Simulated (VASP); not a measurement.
A run of VASP 6.6.1 is set up as follows.

File INCAR:

```
ALGO = Normal ; EDIFF = 1E-5
EFERMI = MIDGAP ; ENCUT = 290
GGA = PS ; GGA_COMPAT = F
ISIF = 2 ; ISMEAR = 0
ISYM = 0 ; LASPH = T
LCHARG = F ; LREAL = Auto
LWAVE = F ; NELM = 120
NSIM = 4 ; PREC = Accurate
ROPT = -0.00025 -0.00025 ; SIGMA = 0.03
```

Contents of KPOINTS:

```
k-points
0
Gamma
  1 1 1
```

File POSCAR:

```
BeSe
1.0
    0.0000000000      5.0700000000      5.0700000000
    5.0700000000      0.0000000000      5.0700000000
    7.6050000000      7.6050000000      0.0000000000
Se Be
12 12
Direct
    0.3717140000      0.3849260000      0.2480700000
    0.3663040000      0.3772870000      0.5835290000
    0.3760340000      0.3751250000      0.9211800000
    0.3694190000      0.8788500000      0.2502850000
    0.3789970000      0.8724030000      0.5830360000
    0.3860710000      0.8649500000      0.9162590000
    0.8772050000      0.3758220000      0.2509000000
    0.8780580000      0.3717620000      0.5833950000
    0.8735350000      0.3711600000      0.9199640000
    0.8733610000      0.8743860000      0.2546920000
    0.8791770000      0.8737640000      0.5820540000
    0.8752860000      0.8684870000      0.9173760000
    0.0099710000     -0.0123480000     -0.0006370000
    0.0040320000     -0.0009630000      0.3315140000
    0.0016700000     -0.0098800000      0.6686250000
   -0.0005980000      0.4996250000     -0.0000580000
    0.0026880000      0.4943520000      0.3307880000
   -0.0015500000      0.5044700000      0.6624980000
    0.5034260000     -0.0067740000      0.0030190000
    0.5021590000      0.0009990000      0.3352560000
    0.5050420000      0.0090180000      0.6587250000
    0.4944490000      0.5054290000      0.0002680000
    0.4970160000      0.5077690000      0.3338180000
    0.5095340000      0.4967760000      0.6597140000
```

Potentials or basis: VASP PAW PBE potentials, release 64 (Se, Be).

Launch:

```sh
$ cat potpaw_PBE.64/Se/POTCAR potpaw_PBE.64/Be/POTCAR > POTCAR
$ mpirun -np 8 vasp_std > vasp.out
```

Task: What does it give for the pressure?

Result: 9.0 GPa.

Task: Estimate the largest force.

Result: 0.893 eV/Å.

Forces on the atoms (eV/Å):
```
Se  -0.177  0.471 -0.129
Se   0.063  0.314  0.342
Se  -0.475 -0.381 -0.231
Se   0.028  0.535  0.344
Se   0.074  0.078 -0.080
Se   0.472 -0.631  0.419
Se  -0.102 -0.241 -0.422
Se  -0.305  0.063 -0.223
Se  -0.307  0.011 -0.022
Se  -0.419 -0.082 -0.117
Se   0.125 -0.222 -0.009
Se   0.204  0.139  0.173
Be   0.342 -0.202  0.145
Be   0.264 -0.220 -0.031
Be   0.161 -0.044  0.442
Be  -0.279  0.151 -0.038
Be   0.547  0.098  0.294
Be   0.207  0.215 -0.400
Be   0.094 -0.367  0.204
Be  -0.016 -0.482  0.084
Be  -0.114  0.247 -0.431
Be  -0.508  0.534 -0.001
Be  -0.315 -0.040 -0.033
Be   0.435  0.055 -0.280
```

Caveat: the k points lie up to 1.07 Å⁻¹ apart; the cell differs from its parent crystal (atoms moved at random); the cutoff is under 1.25 times the usual one of these potentials, so pressure, stress and relaxed cells hold a basis-set (Pulay) error; the PAW data sets were made with another functional, which shifts forces and pressure a little.

Cost: the PBEsol single point behind this (24 atoms in its input) needed 14 s on 8 MPI ranks of AMD EPYC 7R43 (Zen 3). The host was shared, so the time is rough.
